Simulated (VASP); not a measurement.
# H2CSO in VASP: further runs

H2CSO is run at these levels: PBEsol; tasks: single point.

Program: VASP 6.6.1. These are calculated values, not measurements. Logs are shortened: lines on timing, memory, paths and dates and some standing lists are left out, and cuts for length are marked.

## 1. The cell of the first run

The cell holds a disordered packing, 25 atoms: a = 7.982 Å, b = 7.982 Å, c = 7.982 Å, α = 90.00°, β = 90.00°, γ = 90.00°.

## 2. Single point, PBEsol

The input, INCAR:

```
PREC = Accurate ; ENCUT = 1000
EDIFF = 1E-6 ; ISMEAR = -1
SIGMA = 0.02 ; LREAL = Auto
LASPH = True ; NELM = 120
ALGO = Normal ; ISIF = 2
LWAVE = False ; LCHARG = True
GGA = PS ; LELF = True
LVHAR = True ; NBANDS = 63
GGA_COMPAT = False
```

The input, KPOINTS:

```
regular mesh
0
Gamma
  1 1 1
```

The input, POSCAR:

```
H2CSO
1.0
    7.9817290000      0.0000000000      0.0000000000
    0.0000000000      7.9817290000      0.0000000000
    0.0000000000      0.0000000000      7.9817290000
O C S H
5 5 5 10
Direct
    0.7984986712      0.2582022016      0.2204284310
    0.6006217450      0.0193942941      0.5665815013
    0.2848380345      0.7743059179      0.4683070548
   -0.0476588468      0.2937082930      0.7709858353
    0.2952117267      0.9891716444      0.8525972255
    0.8162016024      0.3973074004      0.2621361863
    0.5824176692      0.1600279839      0.5678844772
    0.3535073666      0.8072311150      0.3434218325
    0.0709244827      0.3717239711      0.8157631010
    0.1591885668      0.9351232045      0.8284044723
    0.8501416172      0.5873163571      0.2967778034
    0.5345834217      0.3490972946      0.5832320291
    0.4370356348      0.8667295018      0.1701385752
    0.2063086832      0.4954816181      0.8685586795
   -0.0135434315      0.8525220538      0.7701213609
   -0.1674574519      0.9639640734      0.4129556391
   -0.0937015025      0.9039520134      0.4058895009
    0.0101231199     -0.0256961869      0.1545655083
    0.0865476640     -0.0938017314      0.1370630348
    0.1371632637      0.3531315082      0.3546599991
    0.1895453980      0.3744426803      0.4303328264
    0.5045147486      0.7550870244      0.6891113442
    0.5620712004      0.7121514649      0.7473944555
    0.7617397183      0.6561109755      0.9308885330
    0.7376346654      0.5789597717      0.8855474798
```

Potentials or basis: VASP PAW PBE potentials, release 64 (O_h, C_h, S, H_h).

Command:

```
$ cat potpaw_PBE.64/O_h/POTCAR potpaw_PBE.64/C_h/POTCAR potpaw_PBE.64/S/POTCAR potpaw_PBE.64/H_h/POTCAR > POTCAR
$ mpirun -np 1 vasp_gam > vasp.out
```

OUTCAR:

```text
PREC = Accurate
   ENCUT = 1000
   EDIFF = 1E-6
   ISMEAR = -1
   LREAL = Auto
   LASPH = True
   NELM = 120
   ISIF = 2
   GGA = PS

 ion  position               nearest neighbor table
   1  0.798  0.258  0.220-   6 1.17
   2  0.601  0.019  0.567-   7 1.13
   3  0.285  0.774  0.468-   8 1.17
   4  0.952  0.294  0.771-   9 1.19
   5  0.295  0.989  0.853-  10 1.18
   6  0.816  0.397  0.262-   1 1.17  11 1.57
   7  0.582  0.160  0.568-   2 1.13  12 1.56
   8  0.354  0.807  0.343-   3 1.17  13 1.61
   9  0.071  0.372  0.816-   4 1.19  14 1.52
  10  0.159  0.935  0.828-   5 1.18  15 1.60
  11  0.850  0.587  0.297-   6 1.57
  12  0.535  0.349  0.583-   7 1.56
  13  0.437  0.867  0.170-   8 1.61
  14  0.206  0.495  0.869-   9 1.52
  15  0.986  0.853  0.770-  10 1.60
  16  0.833  0.964  0.413-  17 0.76
  17  0.906  0.904  0.406-  16 0.76
  18  0.010  0.974  0.155-  19 0.83
  19  0.087  0.906  0.137-  18 0.83
  20  0.137  0.353  0.355-  21 0.75
  21  0.190  0.374  0.430-  20 0.75
  22  0.505  0.755  0.689-  23 0.74
  23  0.562  0.712  0.747-  22 0.74
  24  0.762  0.656  0.931-  25 0.74
  25  0.738  0.579  0.886-  24 0.74

  LATTYP: Found a simple cubic cell.
 ALAT       =     7.9817290000

  Lattice vectors:

 A1 = (   7.9817290000,   0.0000000000,   0.0000000000)
 A2 = (   0.0000000000,   7.9817290000,   0.0000000000)
 A3 = (   0.0000000000,   0.0000000000,   7.9817290000)

Analysis of symmetry for initial positions (statically):
=====================================================================
 Subroutine PRICEL returns:
 Original cell was already a primitive cell.

 Routine SETGRP: Setting up the symmetry group for a
 simple cubic supercell.

 Subroutine GETGRP returns: Found  1 space group operations
 (whereof  1 operations were pure point group operations)
 out of a pool of 48 trial point group operations.

The static configuration has the point symmetry C_1 .

Analysis of symmetry for dynamics (positions and initial velocities):
=====================================================================
 Subroutine PRICEL returns:
 Original cell was already a primitive cell.

 Routine SETGRP: Setting up the symmetry group for a
 simple cubic supercell.

 Subroutine GETGRP returns: Found  1 space group operations
 (whereof  1 operations were pure point group operations)
 out of a pool of 48 trial point group operations.

The dynamic configuration has the point symmetry C_1 .

 Subroutine INISYM returns: Found  1 space group operations
 (whereof  1 operations are pure point group operations),
 and found     1 'primitive' translations

----------------------------------------------------------------------------------------

                                     Primitive cell

  volume of cell :     508.5000

  direct lattice vectors                    reciprocal lattice vectors
     7.981729000  0.000000000  0.000000000     0.125286138  0.000000000  0.000000000
     0.000000000  7.981729000  0.000000000     0.000000000  0.125286138  0.000000000
     0.000000000  0.000000000  7.981729000     0.000000000  0.000000000  0.125286138

  length of vectors
     7.981729000  7.981729000  7.981729000     0.125286138  0.125286138  0.125286138

  position of ions in fractional coordinates (direct lattice)
     0.798498671  0.258202202  0.220428431
     0.600621745  0.019394294  0.566581501
     0.284838034  0.774305918  0.468307055
     0.952341153  0.293708293  0.770985835
     0.295211727  0.989171644  0.852597225
     0.816201602  0.397307400  0.262136186
[... 17 lines left out ...]
     0.761739718  0.656110975  0.930888533
     0.737634665  0.578959772  0.885547480

  ion indices of the primitive-cell ions
   primitive index   ion index
                 1           1
                 2           2
                 3           3
                 4           4
                 5           5
                 6           6
[... 17 lines left out ...]
                24          24
                25          25

----------------------------------------------------------------------------------------

 KPOINTS: regular mesh

Automatic generation of k-mesh.
 Grid dimensions read from file:
 generate k-points for:    1    1    1

 Generating k-lattice:

  Cartesian coordinates                     Fractional coordinates (reciprocal lattice)
     0.125286138  0.000000000  0.000000000     1.000000000  0.000000000  0.000000000
     0.000000000  0.125286138  0.000000000     0.000000000  1.000000000  0.000000000
     0.000000000  0.000000000  0.125286138     0.000000000  0.000000000  1.000000000

  Length of vectors
     0.125286138  0.125286138  0.125286138

  Shift w.r.t. Gamma in fractional coordinates (k-lattice)
     0.000000000  0.000000000  0.000000000

 Subroutine IBZKPT returns following result:
 ===========================================

 Found      1 irreducible k-points:

 Following reciprocal coordinates:
            Coordinates               Weight
  0.000000  0.000000  0.000000      1.000000
   k-points           NKPTS =      1   k-points in BZ     NKDIM =      1   number of bands    NBANDS=     63
   number of dos      NEDOS =    301   number of ions     NIONS =     25
   total plane-waves  NPLWV = 592704
   dimension x,y,z NGX =    84 NGY =   84 NGZ =   84
   dimension x,y,z NGXF=   168 NGYF=  168 NGZF=  168
   ions per type =               5   5   5  10
   NGX,Y,Z   is equivalent  to a cutoff of  17.50, 17.50, 17.50 a.u.
   NGXF,Y,Z  is equivalent  to a cutoff of  34.99, 34.99, 34.99 a.u.
 SYSTEM =  unknown system
   PREC   = accura    normal or accurate (medium, high low for compatibility)
   ISTART =      0    job   : 0-new  1-cont  2-samecut
   ICHARG =      2    charge: 1-file 2-atom 10-const
   ISPIN  =      1    spin polarized calculation?
   LNONCOLLINEAR =      F non collinear calculations
   LSORBIT =      F    spin-orbit coupling
   LASPH  =      T    aspherical Exc in radial PAW
   ENCUT  = 1000.0 eV  73.50 Ry    8.57 a.u.  20.58 20.58 20.58*2*pi/ulx,y,z
   NELM   =    120;   NELMIN=  2; NELMDL= -5     # of ELM steps
   EDIFF  = 0.1E-05   stopping-criterion for ELM
   LREAL  =      T    real-space projection
   EDIFFG = 0.1E-04   stopping-criterion for IOM
   NSW    =      0    number of steps for IOM
[... 5 lines left out ...]
   TEBEG  =    0.0;   TEEND  =   0.0 temperature during run
   PSTRESS=    0.0 pullay stress
   NELECT =      90.0000    total number of electrons
   NUPDOWN=      -1.0000    fix difference up-down
   EMIN   =  10.00;   EMAX   =-10.00  energy-range for DOS
   EFERMI =   0.00;   METHOD = LEGACY
   ISMEAR =    -1;   SIGMA  =   0.02  broadening in eV -4-tet -1-fermi 0-gaus
   EFERMI_NEDOS =   21; number of points for ismear=-14 and -15
   IALGO  =     38    algorithm
   IMIX   =      4    mixing-type and parameters
     AMIX     =   0.40;   BMIX     =  1.00
     AMIX_MAG =   1.60;   BMIX_MAG =  1.00
  volume/ion in A,a.u.               =      20.34       137.26
  Fermi-wavevector in a.u.,A,eV,Ry     =   0.919162  1.736964 11.495000  0.844859
  Thomas-Fermi vector in A             =   2.044325
   LORBIT       =      0    0 simple, 1 ext, 2 COOP (PROOUT), +10 PAW based schemes
   GGA     = PS    functional components
   LHFCALC =     F    Hartree Fock is set to
   AEXX    =    0.0000 exact exchange contribution
   IVDW    =     0    specifies the selected vdW correction
   LEPSILON=     F    determine dielectric tensor
   LRPA    =     F    only Hartree local field effects (RPA)
 non-spin polarized calculation
  energy-cutoff  :     1000.00
  volume of cell :      508.50
 maximum number of plane-waves:     18189
 NGX is ok and might be reduce to    84
   NGX = 41   NGY = 41   NGZ = 41

 number of electron      89.9999999 magnetization

 Free energy of the ion-electron system (eV)
  ---------------------------------------------------
  ext. energy  EPLUGINS =         0.00000000
  ---------------------------------------------------
  free energy    TOTEN  =      -134.80900787 eV

  energy without entropy =     -134.80900787  energy(sigma->0) =     -134.80900787

 E-fermi :  -2.6184     XC(G=0):  -6.2805

 val. band max:       -3.0956266144   @ k =   0.0000   0.0000   0.0000
 cond. band min:       1.4414529678   @ k =   0.0000   0.0000   0.0000
 fundamental gap:      4.5370795822
 Fermi energy:        -2.6184478985

 k-point     1 :       0.0000    0.0000    0.0000
  band No.  band energies     occupation
      1     -25.1462      2.00000
      2     -24.6890      2.00000
      3     -24.5576      2.00000
      4     -24.3654      2.00000
      5     -24.0587      2.00000
      6     -16.8767      2.00000
[... 49 lines left out ...]
     56       3.1236      0.00000
     57       3.7286      0.00000
 [bands above 57 left out]

------------------------ aborting loop because EDIFF is reached ----------------------------------------

  FORCE on cell =-STRESS in cart. coord.  units (eV):
  Direction    XX          YY          ZZ          XY          YZ          ZX
  --------------------------------------------------------------------------------------
  -------------------------------------------------------------------------------------
  Total       -3.3908694      4.6005567     -0.4589174     -1.8829065      0.1061809      0.9479494
  in kB      -10.6839221     14.4953943     -1.4459531     -5.9326455      0.3345538      2.9867907
  external PRESSURE =       0.7885064 kB  Pullay stress =       0.0000000 kB

 VOLUME and BASIS-vectors are now :
 -----------------------------------------------------------------------------
  energy-cutoff  :     1000.00
  volume of cell :      508.50
      direct lattice vectors                 reciprocal lattice vectors
     7.981729000  0.000000000  0.000000000     0.125286138  0.000000000  0.000000000
     0.000000000  7.981729000  0.000000000     0.000000000  0.125286138  0.000000000
     0.000000000  0.000000000  7.981729000     0.000000000  0.000000000  0.125286138

 POSITION                                       TOTAL-FORCE (eV/Angst)
 -----------------------------------------------------------------------------------
      6.37340      2.06090      1.75940        -0.141778     -0.182038      0.324227
      4.79400      0.15480      4.52230         0.834048     -3.763430     -0.270670
      2.27350      6.18030      3.73790         0.192959     -0.165168     -0.200084
      7.60133      2.34430      6.15380         1.494697      0.302313      0.523310
      2.35630      7.89530      6.80520        -1.591890     -0.287624      0.045586
      6.51470      3.17120      2.09230         0.348569      0.549815     -0.499006
[... 17 lines left out ...]
      6.08000      5.23690      7.43010         0.202332      0.507317      0.407503
      5.88760      4.62110      7.06820        -0.188693     -0.673816     -0.335912
 -----------------------------------------------------------------------------------
    total drift:                               -0.012157     -0.000494     -0.002614

  FREE ENERGIE OF THE ION-ELECTRON SYSTEM (eV)
  ---------------------------------------------------
  free  energy   TOTEN  =      -134.8090078680 eV

  energy  without entropy=     -134.8090078679  energy(sigma->0) =     -134.80900787
```

Run time: 2.5 min. Hardware: 1 thread of AMD EPYC 7R13 (Zen 3), shared host; peak memory 1 GiB.

Results:

```yaml
Free_energy: -134.8090 eV
Pressure: 0.1 GPa
Largest_force: 4.049 eV/Å
```

Forces in eV/Å, atoms in the order of the input:
```
O   -0.142 -0.182  0.324
O    0.834 -3.763 -0.271
O    0.193 -0.165 -0.200
O    1.495  0.302  0.523
O   -1.592 -0.288  0.046
C    0.349  0.550 -0.499
C   -1.245  3.817  0.523
C    0.629  0.880 -1.616
C   -2.773 -1.123 -0.993
C   -0.131 -0.438 -1.157
S   -0.274 -0.336  0.160
S    0.323  0.111 -0.185
S   -0.727 -0.814  1.882
S    1.322  0.679  0.520
S    1.645  0.990  0.787
H    0.098 -0.107 -0.046
H   -0.055  0.116  0.029
H    1.352 -1.192 -0.296
H   -1.348  1.249  0.380
H   -0.063 -0.058 -0.153
H    0.157  0.014  0.170
H   -0.474  0.306 -0.449
H    0.415 -0.382  0.449
H    0.202  0.507  0.408
H   -0.189 -0.674 -0.336
```

Stress tensor (GPa, compression positive):
```
-1.07 -0.59  0.30
-0.59  1.45  0.03
 0.30  0.03 -0.14
```

Levels at points of the mesh, in eV from the Fermi level:
| k point | band 43 | band 44 | band 45 | band 46 | band 47 | band 48 |
| --- | --- | --- | --- | --- | --- | --- |
| (0.00, 0.00, 0.00) | -0.64 | -0.59 | -0.48 | 4.06 | 4.23 | 4.28 |

Caveat: the k points lie up to 0.79 Å⁻¹ apart; the atoms stand as in a frame of molecular dynamics; the PAW data sets were made with another functional, which shifts forces and pressure a little.

(Continued in part 2 of 2.)
